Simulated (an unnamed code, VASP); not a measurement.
# One calculation of V3Te8Mo, two programs

Contents of INCAR:

```
PREC = Accurate ; ENCUT = 500
EDIFF = 1E-6 ; ISMEAR = 0
SIGMA = 0.1 ; LREAL = F
LASPH = T ; NELM = 200
ALGO = Normal ; ISIF = 2
LWAVE = F ; LCHARG = T
ISPIN = 2 ; MAGMOM = 2 2 2 0 0 0 0 0 0 0 0 0
LORBIT = 11 ; LMAXMIX = 4
GGA = PE ; LELF = T
LVHAR = T ; NBANDS = 66
GGA_COMPAT = F
```

The input KPOINTS:

```
Automatic mesh
0
Gamma
  6 6 1
```

File POSCAR:

```
V3Te8Mo
1.0
    3.2850817300      0.0000000000      0.0000000000
   -1.6425408600      2.8449642300      0.0000000000
    0.0000000000      0.0000000000     35.9653009100
V Te Mo
3 8 1
Direct
    0.3333333300      0.6666666700      0.0941411600
    0.6666666700      0.3333333300      0.9058588400
    0.6666666700      0.3333333300      0.2823380200
    0.3333333300      0.6666666700      0.8599190700
    0.3333333300      0.6666666700      0.2363693300
    0.6666666700      0.3333333300      0.6717768300
    0.6666666700      0.3333333300      0.0481819100
    0.6666666700      0.3333333300      0.7636306700
    0.6666666700      0.3333333300      0.1400809300
    0.3333333300      0.6666666700      0.9518180900
    0.3333333300      0.6666666700      0.3282231700
    0.3333333300      0.6666666700      0.7176619800
```

Input for the unnamed code:

```yaml
crystal:
  lattice:
    - [3.28508173, 0.0, 0.0]
    - [-1.64254086, 2.84496423, 0.0]
    - [0.0, 0.0, 35.96530091]
  atoms:
    - { symbol: V, position: [0.33333333, 0.66666667, 0.09414116], spin: 2.0 }
    - { symbol: V, position: [0.66666667, 0.33333333, 0.90585884], spin: 2.0 }
    - { symbol: V, position: [0.66666667, 0.33333333, 0.28233802], spin: 2.0 }
    - { symbol: Te, position: [0.33333333, 0.66666667, 0.85991907] }
    - { symbol: Te, position: [0.33333333, 0.66666667, 0.23636933] }
    - { symbol: Te, position: [0.66666667, 0.33333333, 0.67177683] }
    - { symbol: Te, position: [0.66666667, 0.33333333, 0.04818191] }
    - { symbol: Te, position: [0.66666667, 0.33333333, 0.76363067] }
    - { symbol: Te, position: [0.66666667, 0.33333333, 0.14008093] }
    - { symbol: Te, position: [0.33333333, 0.66666667, 0.95181809] }
    - { symbol: Te, position: [0.33333333, 0.66666667, 0.32822317] }
    - { symbol: Mo, position: [0.33333333, 0.66666667, 0.71766198] }
basis:
  ecutwfc: 420
kpoints:
  mp_grid: { grid: [6, 6, 1] }
hamiltonian:
  xc: pbe
scf:
  occupations: { method: gaussian, width: 0.1 }
  lower_state_search: "off"
output:
  forces: true
  stress: true
  eigenvalues: true
  populations: true
magnetization:
  spin_polarized: true
```

Alike in both runs: task single point; functional PBE; k mesh 6 × 6 × 1; occupations gaussian, width 0.1 eV; collinear spin.

|  | VASP | unnamed code |
| --- | --- | --- |
| version | VASP 6.6.1 | unnamed code |
| potentials or method | VASP PAW PBE potentials, release 64 (V_sv, Te, Mo_sv), cutoff 500 eV | scalar-relativistic, plane waves, PAW |
| valence electrons in the cell | 101 | 181 |

|  | VASP | unnamed code | unnamed code less VASP |
| --- | --- | --- | --- |
| gap on the k mesh at the Fermi level (eV) | none | none | - |
| rms of the force components (eV/Å) | 1.691 | 1.683 | -0.0082 |
| net moment per atom (μB) | 0.14 | 0.14 | 0.000 |
| size of the moment on the site where the two differ most (μB) | 0.46 | 0.43 | -0.037 |

Site moments also hang on the region over which each program counts them. Atom by atom the forces differ by 0.009 eV/Å (rms over components). A gap of «none» marks a metal or a gap that the smearing closes. With one functional, cell and mesh, what is left measures potentials, basis and numerics. VASP's potentials hold 101 valence electrons a cell and the unnamed code's 181, so a difference there can come from the potentials and not from the codes.

The k mesh is coarse, so the values compare programs but aren't converged. Spin-orbit coupling is off throughout.

Cost of the runs:

|  | unnamed code | VASP |
| --- | --- | --- |
| wall time | 39 s | not given |
| run on | 4 threads | 1 core |
| processor | Arm Neoverse V1 | Intel Xeon 8259CL |
| launch command | `dft run input.yaml --threads 4 --pin off --max-ram 8192MiB --backend cpu --events-out ev --progress --plain --runs-dir out` | `mpirun -np 1 vasp_std > vasp.out` |

Each time is that of a single run on a shared host, so it is rough. A run may also have computed things that aren't shown. The unnamed code was a development build. These times show the scale of the cost.
